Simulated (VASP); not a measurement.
# Si20H8CO in VASP: further runs, part 2 of 2

VASP 6.6.1.

## (3) Single point, PBE

Input file INCAR:

```
ALGO     = Normal         # electronic algorithm
EDIFF    = 1E-6           # SCF threshold, eV
ENCUT    = 520            # plane-wave cutoff, eV
GGA      = PE             # functional
GGA_COMPAT= F            
ISIF     = 2              # what is computed and relaxed
ISMEAR   = -1             # smearing method
LASPH    = T              # aspherical terms in the spheres
LCHARG   = T              # write CHGCAR
LELF     = T              # ELF
LREAL    = F              # projectors in reciprocal space
LVHAR    = T            
LWAVE    = F              # write WAVECAR
NBANDS   = 70             # bands
NELM     = 120            # most SCF steps
NELMDL   = -8           
PREC     = Accurate       # precision mode
SIGMA    = 0.02           # smearing width, eV
```

Input file KPOINTS:

```
k-points
0
Gamma
  2 2 1
```

Input file POSCAR:

```
Si20H8CO
1.0
    7.6791800000      0.0000000000      0.0000000000
    0.0000000000      7.6791800000      0.0000000000
    0.0000000000      0.0000000000     17.2555000000
H Si C O
8 20 1 1
Direct
    0.4093920184      0.0000000000      0.0579525369
    0.0906079816      0.0000000000      0.0579525369
    0.9093920184      0.0000000000      0.0579525369
    0.5906079816      0.0000000000      0.0579525369
    0.4093920184      0.5000000000      0.0579525369
    0.0906079816      0.5000000000      0.0579525369
    0.9093920184      0.5000000000      0.0579525369
    0.5906079816      0.5000000000      0.0579525369
    0.2500000000      0.0000000000      0.1081104575
    0.7500000000      0.0000000000      0.1081104575
    0.2500000000      0.5000000000      0.1081104575
    0.7500000000      0.5000000000      0.1081104575
    0.2484593407      0.2467206134      0.1848545681
    0.7595282309      0.2481100847      0.1841419258
    0.2676047443      0.7456132035      0.1869747037
    0.7739677934      0.7459575111      0.1896754078
    0.0036912795      0.2298297474      0.2702024862
    0.5038493693      0.2292695314      0.2559735736
    0.0320596730      0.7184669457      0.2729162296
    0.5202660961      0.7390110663      0.2654332242
    0.0785349477     -0.0317145841      0.3496117760
    0.5259226897     -0.0077724445      0.3411878531
    0.0780334619      0.4647498821      0.3559596071
    0.5505119036      0.4730320164      0.3319216482
    0.3052935339      0.0202870619      0.4403340384
    0.8084811139      0.0693937374      0.3761968068
    0.2638521300      0.3305651124      0.4559968706
    0.8023412656      0.3679636367      0.3945131118
    0.4892640881      0.3935373308      0.4336295094
    0.6361689660      0.3544986574      0.4717322013
```

Potentials or basis: VASP PAW PBE potentials, release 64 (H, Si, C, O).

Started as:

```sh
$ cat potpaw_PBE.64/H/POTCAR potpaw_PBE.64/Si/POTCAR potpaw_PBE.64/C/POTCAR potpaw_PBE.64/O/POTCAR > POTCAR
$ mpirun -np 1 vasp_std > vasp.out
```

Run time: 13 min. Hardware: 1 thread of Oxide Virtual Turin-like, shared host; peak memory 0.98 GiB.

Results (log left out):

```yaml
Free_energy: -142.7142 eV
Largest_force: 0.752 eV/Å
Band_gap_on_the_k_mesh: 0.62 eV
```

Forces on the atoms (eV/Å):
```
H   -0.595  0.011 -0.042
H    0.587 -0.183 -0.002
H   -0.649 -0.084 -0.135
H    0.532 -0.145  0.096
H   -0.606 -0.179 -0.081
H    0.590  0.086  0.032
H   -0.664 -0.023 -0.128
H    0.519  0.079  0.100
Si  -0.027 -0.326 -0.026
Si   0.659 -0.346  0.113
Si   0.117 -0.086 -0.076
Si   0.561  0.090  0.065
Si  -0.024 -0.001  0.000
Si  -0.040 -0.005  0.000
Si  -0.038 -0.003 -0.005
Si  -0.045  0.002 -0.002
Si  -0.009  0.071 -0.042
Si  -0.005  0.068  0.006
Si  -0.035  0.057  0.005
Si  -0.032  0.059 -0.006
Si  -0.092  0.062  0.012
Si  -0.119  0.039  0.045
Si  -0.122  0.048 -0.003
Si  -0.061  0.079  0.054
Si  -0.096  0.026  0.003
Si  -0.086  0.071  0.009
Si   0.013  0.027 -0.105
Si  -0.096  0.080  0.060
C   -0.254  0.246 -0.056
O    0.119  0.180  0.112
```

Levels at points of the mesh, in eV from the valence-band top:
```csv
k point,band 45,band 46,band 47,band 48,band 49,band 50,band 51,band 52,band 53,band 54
"(0.00, 0.00, 0.00)",-1.04,-1.00,-0.85,-0.73,-0.29,0.68,0.87,1.15,1.27,1.47
"(0.50, 0.00, 0.00)",-1.39,-0.93,-0.86,-0.65,0.00,0.62,1.17,1.37,1.71,1.72
"(0.00, 0.50, 0.00)",-1.34,-0.98,-0.68,-0.57,-0.23,0.70,0.93,1.24,1.66,1.72
"(0.50, 0.50, 0.00)",-1.56,-1.45,-1.21,-0.48,-0.05,0.77,1.04,1.67,1.99,2.02
```

Caveat: there is no dipole correction, which matters where the two faces differ.

## (4) Single point, PBE

Input file INCAR:

```
SYSTEM = Si20H8CO
ALGO = Normal
EDIFF = 1E-6
ENCUT = 520
GGA = PE
GGA_COMPAT = .FALSE.
ISIF = 2
ISMEAR = -1
LASPH = .TRUE.
LCHARG = .FALSE.
LREAL = .FALSE.
LWAVE = .FALSE.
NBANDS = 70
NELM = 120
NELMDL = -8
PREC = Accurate
SIGMA = 0.02
```

Input file KPOINTS:

```
k-points
0
G
  2 2 1
  0 0 0
```

Input file POSCAR:

```
Si20H8CO
1.0
    7.6791800000      0.0000000000      0.0000000000
    0.0000000000      7.6791800000      0.0000000000
    0.0000000000      0.0000000000     17.2555000000
H Si C O
8 20 1 1
Direct
    0.4093920184      0.0000000000      0.0579525369
    0.0906079816      0.0000000000      0.0579525369
    0.9093920184      0.0000000000      0.0579525369
    0.5906079816      0.0000000000      0.0579525369
    0.4093920184      0.5000000000      0.0579525369
    0.0906079816      0.5000000000      0.0579525369
    0.9093920184      0.5000000000      0.0579525369
    0.5906079816      0.5000000000      0.0579525369
    0.2500000000      0.0000000000      0.1081104575
    0.7500000000      0.0000000000      0.1081104575
    0.2500000000      0.5000000000      0.1081104575
    0.7500000000      0.5000000000      0.1081104575
    0.2394048583      0.2492630724      0.1846689461
    0.7431800010      0.2499081933      0.1844584046
    0.2540351965      0.7499760391      0.1877831416
    0.7590642490      0.7507705250      0.1892388514
   -0.0109044195      0.2468651601      0.2661185129
    0.4911976279      0.2603582674      0.2598117702
    0.0111063942      0.7421765084      0.2728658109
    0.5053116348      0.7658979214      0.2658324013
    0.0274955138     -0.0040947080      0.3502861696
    0.4883632107      0.0178435718      0.3455403205
    0.0114910707      0.4849119307      0.3536366376
    0.5179032136      0.5095605260      0.3376610356
    0.2581581627      0.0265756240      0.4434733853
    0.7630227446      0.1121430934      0.3846738721
    0.2406031634      0.3327188580      0.4222666976
    0.7461588347      0.4147617324      0.4197444873
    0.3891533992      0.5060150954      0.4278877459
    0.6627694624      0.4481017504      0.5026571238
```

Potentials or basis: VASP PAW PBE potentials, release 64 (H, Si, C, O).

Started as:

```sh
$ cat potpaw_PBE.64/H/POTCAR potpaw_PBE.64/Si/POTCAR potpaw_PBE.64/C/POTCAR potpaw_PBE.64/O/POTCAR > POTCAR
$ mpirun -np 1 vasp_std > vasp.out
```

OUTCAR:

```text
SYSTEM = Si20H8CO
   EDIFF = 1E-6
   ENCUT = 520
   GGA = PE
   ISIF = 2
   ISMEAR = -1
   LASPH = .TRUE.
   LREAL = .FALSE.
   NELM = 120
   NELMDL = -8
   PREC = Accurate

 ion  position               nearest neighbor table
   1  0.409  0.000  0.058-   9 1.50
   2  0.091  0.000  0.058-   9 1.50
   3  0.909  0.000  0.058-  10 1.50
   4  0.591  0.000  0.058-  10 1.50
   5  0.409  0.500  0.058-  11 1.50
   6  0.091  0.500  0.058-  11 1.50
   7  0.909  0.500  0.058-  12 1.50
   8  0.591  0.500  0.058-  12 1.50
   9  0.250  0.000  0.108-   1 1.50   2 1.50  13 2.33  15 2.36
  10  0.750  0.000  0.108-   3 1.50   4 1.50  14 2.33  16 2.37
  11  0.250  0.500  0.108-   5 1.50   6 1.50  13 2.34  15 2.36
  12  0.750  0.500  0.108-   7 1.50   8 1.50  14 2.33  16 2.38
  13  0.239  0.249  0.185-   9 2.33  18 2.33  11 2.34  17 2.38
  14  0.743  0.250  0.184-  10 2.33  12 2.33  18 2.33  17 2.36
  15  0.254  0.750  0.188-  20 2.36  11 2.36   9 2.36  19 2.37
  16  0.759  0.751  0.189-  20 2.36  10 2.37  12 2.38  19 2.42
  17  0.989  0.247  0.266-  14 2.36  23 2.38  13 2.38  21 2.43  26 2.88
  18  0.491  0.260  0.260-  13 2.33  14 2.33  24 2.35  22 2.38
  19  0.011  0.742  0.273-  21 2.37  15 2.37  16 2.42  23 2.42
  20  0.505  0.766  0.266-  24 2.33  15 2.36  16 2.36  22 2.38
  21  0.027  0.996  0.350-  26 2.30  19 2.37  25 2.40  17 2.43
  22  0.488  0.018  0.346-  26 2.33  20 2.38  18 2.38  25 2.45
  23  0.011  0.485  0.354-  17 2.38  28 2.40  19 2.42  27 2.42
  24  0.518  0.510  0.338-  29 1.84  20 2.33  18 2.35  28 2.37  27 2.92
  25  0.258  0.027  0.443-  27 2.38  21 2.40  22 2.45
  26  0.763  0.112  0.385-  21 2.30  22 2.33  28 2.40  17 2.88
  27  0.241  0.333  0.422-  29 1.76  25 2.38  23 2.42  24 2.92
  28  0.746  0.415  0.420-  30 1.59  24 2.37  23 2.40  26 2.40
  29  0.389  0.506  0.428-  27 1.76  24 1.84
  30  0.663  0.448  0.503-  28 1.59

  LATTYP: Found a simple tetragonal cell.
 ALAT       =     7.6791800000
 C/A-ratio  =     2.2470498152

  Lattice vectors:

 A1 = (   7.6791800000,   0.0000000000,   0.0000000000)
 A2 = (   0.0000000000,   7.6791800000,   0.0000000000)
 A3 = (   0.0000000000,   0.0000000000,  17.2555000000)

Analysis of symmetry for initial positions (statically):
=====================================================================
 Subroutine PRICEL returns:
 Original cell was already a primitive cell.

 Routine SETGRP: Setting up the symmetry group for a
 simple tetragonal supercell.

 Subroutine GETGRP returns: Found  1 space group operations
 (whereof  1 operations were pure point group operations)
 out of a pool of 16 trial point group operations.

The static configuration has the point symmetry C_1 .

Analysis of symmetry for dynamics (positions and initial velocities):
=====================================================================
 Subroutine PRICEL returns:
 Original cell was already a primitive cell.

 Routine SETGRP: Setting up the symmetry group for a
 simple tetragonal supercell.

 Subroutine GETGRP returns: Found  1 space group operations
 (whereof  1 operations were pure point group operations)
 out of a pool of 16 trial point group operations.

The dynamic configuration has the point symmetry C_1 .

 Subroutine INISYM returns: Found  1 space group operations
 (whereof  1 operations are pure point group operations),
 and found     1 'primitive' translations

[... 107 lines left out ...]
  0.000000  0.000000  0.000000      1.000000
  0.500000  0.000000  0.000000      1.000000
  0.000000  0.500000  0.000000      1.000000
  0.500000  0.500000  0.000000      1.000000
   k-points           NKPTS =      4   k-points in BZ     NKDIM =      4   number of bands    NBANDS=     70
   number of dos      NEDOS =    301   number of ions     NIONS =     30
   total plane-waves  NPLWV = 460800
   dimension x,y,z NGX =    60 NGY =   60 NGZ =  128
   dimension x,y,z NGXF=   120 NGYF=  120 NGZF=  256
   ions per type =               8  20   1   1
   NGX,Y,Z   is equivalent  to a cutoff of  12.99, 12.99, 12.33 a.u.
   NGXF,Y,Z  is equivalent  to a cutoff of  25.98, 25.98, 24.66 a.u.
 SYSTEM =  Si20H8CO
   PREC   = accura    normal or accurate (medium, high low for compatibility)
   ISTART =      0    job   : 0-new  1-cont  2-samecut
   ICHARG =      2    charge: 1-file 2-atom 10-const
   ISPIN  =      1    spin polarized calculation?
   LNONCOLLINEAR =      F non collinear calculations
   LSORBIT =      F    spin-orbit coupling
   LASPH  =      T    aspherical Exc in radial PAW
   ENCUT  =  520.0 eV  38.22 Ry    6.18 a.u.  14.28 14.28 32.08*2*pi/ulx,y,z
   NELM   =    120;   NELMIN=  2; NELMDL= -8     # of ELM steps
   EDIFF  = 0.1E-05   stopping-criterion for ELM
   LREAL  =      F    real-space projection
   EDIFFG = 0.1E-04   stopping-criterion for IOM
   NSW    =      0    number of steps for IOM
   IBRION =     -1    ionic relax: 0-MD 1-quasi-New 2-CG
   NFREE  =      0    steps in history (QN), initial steepest desc. (CG)
   ISIF   =      2    stress and relaxation
   ISYM   =      2    0-nonsym 1-usesym 2-fastsym
   POTIM  = 0.5000    time-step for ionic-motion
   TEBEG  =    0.0;   TEEND  =   0.0 temperature during run
   PSTRESS=    0.0 pullay stress
   NELECT =      98.0000    total number of electrons
   NUPDOWN=      -1.0000    fix difference up-down
   EMIN   =  10.00;   EMAX   =-10.00  energy-range for DOS
   EFERMI =   0.00;   METHOD = LEGACY
   ISMEAR =    -1;   SIGMA  =   0.02  broadening in eV -4-tet -1-fermi 0-gaus
   EFERMI_NEDOS =   21; number of points for ismear=-14 and -15
   IALGO  =     38    algorithm
   IMIX   =      4    mixing-type and parameters
     AMIX     =   0.40;   BMIX     =  1.00
     AMIX_MAG =   1.60;   BMIX_MAG =  1.00
  volume/ion in A,a.u.               =      33.92       228.89
  Fermi-wavevector in a.u.,A,eV,Ry     =   0.750409  1.418067  7.661617  0.563113
  Thomas-Fermi vector in A             =   1.847153
   LORBIT       =      0    0 simple, 1 ext, 2 COOP (PROOUT), +10 PAW based schemes
   GGA     = PE    functional components
   LHFCALC =     F    Hartree Fock is set to
   AEXX    =    0.0000 exact exchange contribution
   IVDW    =     0    specifies the selected vdW correction
   LEPSILON=     F    determine dielectric tensor
   LRPA    =     F    only Hartree local field effects (RPA)
 non-spin polarized calculation
  energy-cutoff  :      520.00
  volume of cell :     1017.55
 maximum number of plane-waves:     27424
 NGX is ok and might be reduce to    60

 number of electron      98.0000001 magnetization

 Free energy of the ion-electron system (eV)
  ---------------------------------------------------
  ext. energy  EPLUGINS =         0.00000000
  ---------------------------------------------------
  free energy    TOTEN  =      -141.64002276 eV

  energy without entropy =     -141.63991893  energy(sigma->0) =     -141.63997085

 E-fermi :  -0.6032     XC(G=0):  -4.9659

 val. band max:       -0.7509366371   @ k =   0.5000   0.0000   0.0000
 cond. band min:      -0.4554168873   @ k =   0.0000   0.5000   0.0000
 fundamental gap:      0.2955197498
 Fermi energy:        -0.6031829261

 k-point     1 :       0.0000    0.0000    0.0000
  band No.  band energies     occupation
      1     -18.0427      2.00000
      2     -12.7645      2.00000
      3     -11.8402      2.00000
      4     -10.9566      2.00000
      5     -10.3259      2.00000
      6     -10.2732      2.00000
[... 245 lines left out ...]
     60       2.5647      0.00000
     61       2.7338      0.00000
 [bands above 61 left out]

------------------------ aborting loop because EDIFF is reached ----------------------------------------

  FORCE on cell =-STRESS in cart. coord.  units (eV):
  Direction    XX          YY          ZZ          XY          YZ          ZX
  --------------------------------------------------------------------------------------
  -------------------------------------------------------------------------------------
  Total       13.5370482      2.4245341     -0.0642948      1.4811260      0.0529353     -0.1219846
  in kB       21.3146062      3.8175227     -0.1012346      2.3320902      0.0833487     -0.1920695
  external PRESSURE =       8.3436315 kB  Pullay stress =       0.0000000 kB

 VOLUME and BASIS-vectors are now :
 -----------------------------------------------------------------------------
  energy-cutoff  :      520.00
  volume of cell :     1017.55
      direct lattice vectors                 reciprocal lattice vectors
     7.679180000  0.000000000  0.000000000     0.130222237  0.000000000  0.000000000
     0.000000000  7.679180000  0.000000000     0.000000000  0.130222237  0.000000000
     0.000000000  0.000000000 17.255500000     0.000000000  0.000000000  0.057952537

 POSITION                                       TOTAL-FORCE (eV/Angst)
 -----------------------------------------------------------------------------------
      3.14379      0.00000      1.00000        -0.584548      0.011569      0.032309
      0.69580      0.00000      1.00000         0.633268     -0.077706     -0.063647
      6.98338      0.00000      1.00000        -0.625741      0.033672     -0.040219
      4.53539      0.00000      1.00000         0.579904     -0.129523      0.044586
      3.14379      3.83959      1.00000        -0.594584     -0.084038      0.025808
      0.69580      3.83959      1.00000         0.639263      0.132664     -0.040852
[... 22 lines left out ...]
      2.98838      3.88578      7.38342        -0.002855      0.052703      0.089776
      5.08953      3.44105      8.67360        -0.041432      0.021957      0.106319
 -----------------------------------------------------------------------------------
    total drift:                               -0.000175      0.000243     -0.001051

  FREE ENERGIE OF THE ION-ELECTRON SYSTEM (eV)
  ---------------------------------------------------
  free  energy   TOTEN  =      -141.6400227616 eV

  energy  without entropy=     -141.6399189326  energy(sigma->0) =     -141.63997085
```

Wall time 13 min (1 thread of Oxide Virtual Turin-like, shared host); peak memory 0.98 GiB.

Results:

```yaml
Free_energy: -141.6400 eV
Largest_force: 0.654 eV/Å
Band_gap_on_the_k_mesh: 0.30 eV (least direct gap 0.46 eV)
```

Forces in eV/Å, atoms in the order of the input:
```
H   -0.585  0.012  0.032
H    0.633 -0.078 -0.064
H   -0.626  0.034 -0.040
H    0.580 -0.130  0.045
H   -0.595 -0.084  0.026
H    0.639  0.133 -0.041
H   -0.619  0.030 -0.001
H    0.600  0.112  0.019
Si  -0.291 -0.159 -0.053
Si   0.334 -0.188  0.011
Si  -0.179  0.127  0.000
Si   0.105  0.193  0.080
Si  -0.003  0.002  0.000
Si   0.002  0.006  0.003
Si   0.000 -0.002 -0.001
Si  -0.003  0.002  0.001
Si   0.009 -0.004 -0.003
Si   0.001 -0.007  0.004
Si  -0.003  0.005  0.000
Si  -0.002 -0.007  0.003
Si  -0.008  0.009 -0.007
Si   0.007 -0.002  0.001
Si   0.011 -0.018  0.015
Si   0.023 -0.019 -0.070
Si  -0.005  0.011 -0.008
Si  -0.003  0.003  0.000
Si  -0.038 -0.024 -0.038
Si   0.057 -0.028 -0.110
C   -0.003  0.053  0.090
O   -0.041  0.022  0.106
```

Caveat: there is no dipole correction, which matters where the two faces differ.

## (5) Summary

| cell | gap on the mesh (eV) | largest force (eV/Å) |
| --- | --- | --- |
| as given, atomic positions A | 0.25 | 0.70 |
| as given, atomic positions B | 0.62 | 0.75 |
| as given, atomic positions C | 0.30 | 0.65 |

Alike in all rows: task single point; level PBE; potentials or basis VASP PAW PBE potentials, release 64 (H, Si, C, O); no spin polarisation; k mesh 2 × 2 × 1; cutoff (eV) 520; smearing fermi-dirac 0.02 eV.

Caveats: there is no dipole correction, which matters where the two faces differ.

Absolute energies hang on the potentials; compare differences alone.
